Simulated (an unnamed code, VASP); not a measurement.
## One calculation of Ti, two programs

```
CELL_PARAMETERS angstrom
4.19240 0.00000 0.00000
-2.09620 3.63072 0.00000
0.00000 0.00000 24.74399
ATOMIC_POSITIONS crystal
Ti 0.33333 0.66667 0.32445
Ti 0.66667 0.33333 0.32445
Ti 0.00000 0.00000 0.26996
```

Alike in both runs: functional PBE; k mesh 6 × 6 × 1; occupations gaussian, width 0.1 eV; no spin polarisation.

The unnamed code relaxed the structure, and its values are those at the end. VASP's run is a single point on that final structure, the one shown.

|  | VASP | unnamed code |
| --- | --- | --- |
| version | VASP 6.6.1 | unnamed code |
| potentials or method | VASP PAW PBE potentials, release 64 (Ti_sv) | scalar-relativistic, plane waves, PAW |
| plane-wave cutoff (eV) | 520 | 420 |
| valence electrons in the cell | 36 | 36 |

```csv
,VASP,unnamed code,unnamed code less VASP
gap on the k mesh at the Fermi level (eV),none,none,-
rms of the force components (eV/Å),0.009,0.000,-0.0089
```

A gap of «none» marks a metal or a gap that the smearing closes. The unnamed code's warnings: slab cell height set.

How long it took:

- unnamed code: 138 s of wall time on 1 thread of an Intel Xeon at 2.5 GHz (Skylake/Cascade Lake), started by `dft run input.yaml --threads 1 --pin off --max-ram 2560MiB --backend cpu --events-out ev --progress --plain --runs-dir out`.

Each time is that of a single run on a host shared with other jobs, which can slow it. The unnamed code's time covers its whole relaxation, of 9 steps. The unnamed code was a development build.
